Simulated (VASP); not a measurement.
LaAl2N3, 6 atoms in the cell. Symmetry: I4/mmm, No. 139, tetragonal system. Conventional cell: a = 3.544 Å, b = 3.544 Å, c = 13.126 Å, α = 90.00°, β = 90.00°, γ = 90.00°. Within 3.2 Å of La (site symmetry 4/mmm) lie 6 N at 2.41 to 2.51 Å. N (site symmetry 4mm) has 5 Al at 1.90 to 2.51 Å and 1 La at 2.41 Å within 2.6 Å. Within 3.0 Å of N (site symmetry 4/mmm) lie 2 Al at 2.25 Å and 4 La at 2.51 Å. Al (site symmetry 4mm) has 6 N at 1.90 to 2.51 Å within 2.6 Å. 

| Property | Result |
| --- | --- |
| Program | VASP 6.6.1 |
| Task | single point |
| Functional | PBE |
| Potentials or basis | VASP PAW PBE potentials, release 64 (La, N, Al) |
| Cutoff | 520 eV |
| k mesh | 8 × 8 × 8 |
| Occupations | fermi-dirac, width 0.02 eV |
| Spin | no spin polarisation |
| Dipole correction | no |
| Further INCAR settings | ALGO = Normal; EDIFF = 1e-07; NBANDS = 25 |

Potentials or basis: VASP PAW PBE potentials, release 64 (La, N, Al).

The run is started by

```console
$ cat potpaw_PBE.64/La/POTCAR potpaw_PBE.64/N/POTCAR potpaw_PBE.64/Al/POTCAR > POTCAR
$ mpirun -np 1 vasp_std > vasp.out
```

Hardware: 1 thread of AMD EPYC 9R45 96-Core Processor (Zen 5) (shared host).

Question: Estimate the wall time of this run.

Answer: Run time: 4.5 min on 1 thread of AMD EPYC 9R45 96-Core Processor (Zen 5), on a shared host, peak memory 0.45 GiB. Counts: scf iterations 17, k points 59.
